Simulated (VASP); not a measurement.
La4NbO3: single point with PBE

La4NbO3:

```
La Nb O
1.0
     7.18313    0.00000    0.00000
    -3.59157    6.22078    0.00000
     0.00000    0.00000    4.62673
La Nb O
4 1 3
Direct
  0.50000 0.00000 0.50000
  0.00000 0.50000 0.50000
  0.50000 0.50000 0.50000
  0.00000 0.00000 0.00000
  0.00000 0.00000 0.50000
  0.50000 0.00000 0.00000
  0.00000 0.50000 0.00000
  0.50000 0.50000 0.00000
```

The cell was generated, and may not be a known phase.

```
Program                : VASP 6.6.1
Task                   : single point
Functional             : PBE
Potentials or basis    : VASP PAW PBE potentials, release 64 (La, Nb_sv, O)
Cutoff                 : 600 eV
k mesh                 : 3 × 3 × 3
Occupations            : gaussian, width 0.2 eV
Spin                   : no spin polarisation
Dipole correction      : no
Further INCAR settings : ALGO = Normal; EDIFF = 1e-06; NBANDS = 48
```

The pressure is 0.2 GPa and the band gap on the k mesh is zero (an odd number of electrons rules out a gap without spin polarisation).

Stress tensor (GPa, compression positive):
```
 0.50  0.00  0.00
 0.00  0.50  0.00
 0.00  0.00 -0.28
```

Levels at points of the mesh, in eV from the Fermi level:
| k point | band 35 | band 36 | band 37 | band 38 | band 39 | band 40 | band 41 | band 42 |
| --- | --- | --- | --- | --- | --- | --- | --- | --- |
| (0.00, 0.00, 0.00) | -0.99 | -0.73 | -0.67 | -0.67 | -0.48 | 1.54 | 1.76 | 1.76 |

It took 2.5 min on 1 thread of Intel Xeon 8481C (shared host), peak memory 0.4 GiB.

Caveat: the k points lie up to 0.45 Å⁻¹ apart, too coarse for converged energies and pressures of a metal; spin-orbit coupling is left out, which moves the levels of the heavy elements.
